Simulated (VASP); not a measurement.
Write the native input for VASP 6.6.1 that does the following.

```yaml
Task: single point
Functional: PBE
Potentials_or_basis: VASP PAW PBE potentials, release 64 (Ga_d, C, Au, N)
Cutoff: 520 eV
k_mesh: 4 × 4 × 4
Occupations: gaussian, width 0.1 eV
Spin: no spin polarisation
Dipole_correction: no
Further_INCAR_settings: ALGO = Fast; EDIFF = 1e-06; NBANDS = 30
```

The structure of GaAuC2N2 lies in POSCAR:

```
GaAuC2N2
1.0
    4.4550820500      0.0000000000      0.0000000000
   -0.3693897400      4.5092762300      0.0000000000
   -1.1661568000     -1.4052006200      6.3559935200
Ga C Au N
1 2 1 2
Direct
    0.0000000000      0.0000000000      0.0000000000
    0.8131467400      0.8131467400      0.1868532600
    0.1868532600      0.1868532600      0.8131467400
    0.5000000000      0.5000000000      0.5000000000
    0.6978417300      0.6978417300      0.3021582700
    0.3021582700      0.3021582700      0.6978417300
```

One way to write it, as run:

INCAR

```
  PREC = Accurate
  ENCUT = 520
  EDIFF = 1E-6
  ISMEAR = 0
  SIGMA = 0.1
  LREAL = F
  LASPH = T
  NELM = 100
  ALGO = Fast
  ISIF = 2
  LWAVE = F
  LCHARG = F
  GGA = PE
  NBANDS = 30
```

KPOINTS

```
Automatic mesh
0
Gamma
  4 4 4
```

Potentials or basis: VASP PAW PBE potentials, release 64 (Ga_d, C, Au, N).

The run is started by

```bash
$ cat potpaw_PBE.64/Ga_d/POTCAR potpaw_PBE.64/C/POTCAR potpaw_PBE.64/Au/POTCAR potpaw_PBE.64/N/POTCAR > POTCAR
$ mpirun -np 1 vasp_std > vasp.out
```

It gave:

The pressure is -3.7 GPa. The largest force is 2.933 eV/Å and the band gap on the k mesh is zero (bands 21 and 22 overlap by 0.74 eV).

Caveat: the k points lie up to 0.36 Å⁻¹ apart, too coarse for converged energies and pressures of a metal; spin-orbit coupling is left out, which moves the levels of the heavy elements; forces of over 1 eV/Å act on the atoms, so gaps and moduli don't describe the material at rest.

Wall time 4.4 min on 1 thread of Oxide Virtual Turin-like Processor (shared host), peak memory 0.3 GiB.
